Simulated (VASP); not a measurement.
A run of VASP 6.6.1 is set up as follows.

Contents of INCAR:

```
PREC     = Accurate       # precision mode
ENCUT    = 400            # plane-wave cutoff, eV
EDIFF    = 1E-6           # SCF threshold, eV
ISMEAR   = 0              # smearing method
SIGMA    = 0.02           # smearing width, eV
LREAL    = F              # projectors in reciprocal space
LASPH    = T              # aspherical terms in the spheres
NELM     = 120            # most SCF steps
ALGO     = Normal         # electronic algorithm
ISIF     = 2              # what is computed and relaxed
LWAVE    = F              # write WAVECAR
LCHARG   = F              # write CHGCAR
LDIPOL   = T            
IDIPOL   = 3            
DIPOL    = 0.5 0.5 0.500
GGA      = PE             # functional
IVDW     = 12             # dispersion correction
NBANDS   = 20             # bands
GGA_COMPAT= F            
NELMDL   = -8
```

The input KPOINTS:

```
regular mesh
0
Gamma
  9 9 1
```

The input POSCAR:

```
Te2Mo
1.0
    3.2940000000      0.0000000000      0.0000000000
   -1.6470000000      2.8526876801      0.0000000000
    0.0000000000      0.0000000000     32.0000000000
Mo Te
1 2
Direct
    0.0000000000      0.0000000000      0.5000000000
    0.3333333333      0.6666666667      0.5582500000
    0.3333333333      0.6666666667      0.4417500000
```

Potentials or basis: VASP PAW PBE potentials, release 64 (Mo_sv, Te).

Run with:

```console
$ cat potpaw_PBE.64/Mo_sv/POTCAR potpaw_PBE.64/Te/POTCAR > POTCAR
$ mpirun -np 1 vasp_std > vasp.out
```

Problem. Estimate the dispersion energy per atom.

Solution. -0.449 eV.

Problem. What does it give for the band gap on the k mesh?

Solution. 0.86 eV (least direct gap 1.42 eV).

Problem. What does it give for the largest force?

Solution. 0.582 eV/Å.

Forces on the atoms (eV/Å):
```
Mo   0.000  0.000  0.000
Te   0.000  0.000  0.582
Te   0.000  0.000 -0.582
```

Caveat: spin-orbit coupling is left out, which moves the levels of the heavy elements.

Timing: the PBE+D3(BJ) single point behind this (3 atoms in its input) took 3.2 min of wall time on one MPI rank of Intel Xeon (Emerald Rapids). The host was shared, so the time is rough.
